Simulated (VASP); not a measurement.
A run of VASP 6.6.1 is set up as follows.

POSCAR

```
CsCl
1.0
    0.0000000000      3.5376513919      3.5376513919
    3.5376513919      0.0000000000      3.5376513919
    3.5376513919      3.5376513919      0.0000000000
Cs Cl
1 1
Direct
    0.0000000000      0.0000000000      0.0000000000
    0.5000000000      0.5000000000      0.5000000000
```

Contents of INCAR.step1:

```
SYSTEM = CsCl
PREC = Accurate
ENCUT = 550
ISMEAR = 0
SIGMA = 0.02
LREAL = .False.
LASPH = .True.
NELM = 120
NBANDS = 15
GGA = PE
ALGO = Normal
EDIFF = 1E-5
LWAVE = .True.
LCHARG = .False.
GGA_COMPAT = .False.
```

File INCAR.step2:

```
SYSTEM = CsCl
PREC = Accurate
ENCUT = 550
EDIFF = 1E-6
ISMEAR = 0
SIGMA = 0.02
LREAL = .False.
LASPH = .True.
NELM = 120
ALGO = Normal
ISIF = 2
LWAVE = .False.
LCHARG = .False.
METAGGA = R2SCAN
LMIXTAU = .True.
NBANDS = 15
ISTART = 1
GGA_COMPAT = .False.
```

The input KPOINTS:

```
Automatic mesh
0
Gamma
  8 8 8
  0 0 0
```

Potentials or basis: VASP PAW PBE potentials, release 64 (Cs_sv, Cl).

Command:

```console
$ cat potpaw_PBE.64/Cs_sv/POTCAR potpaw_PBE.64/Cl/POTCAR > POTCAR
$ cp INCAR.step1 INCAR
$ mpirun -np 1 vasp_std > vasp.out
$ cp INCAR.step2 INCAR
$ mpirun -np 1 vasp_std > vasp.out
```

**Question.** What does it give for the pressure?

**Answer.** -0.4 GPa.

**Question.** Estimate the band gap on the k mesh.

**Answer.** 5.39 eV (least direct gap 5.40 eV).

Caveat: the PAW data sets were made with another functional, which shifts forces and pressure a little; spin-orbit coupling is left out, which moves the levels of the heavy elements. r2SCAN opens gaps a little over a GGA but as a rule still falls short of measured ones.

The r2SCAN single point behind this (2 atoms in its input) took 2.6 min of wall time on one MPI rank of Intel Xeon Platinum 8259CL (Skylake/Cascade Lake). The host was shared with other jobs, which can slow a run.
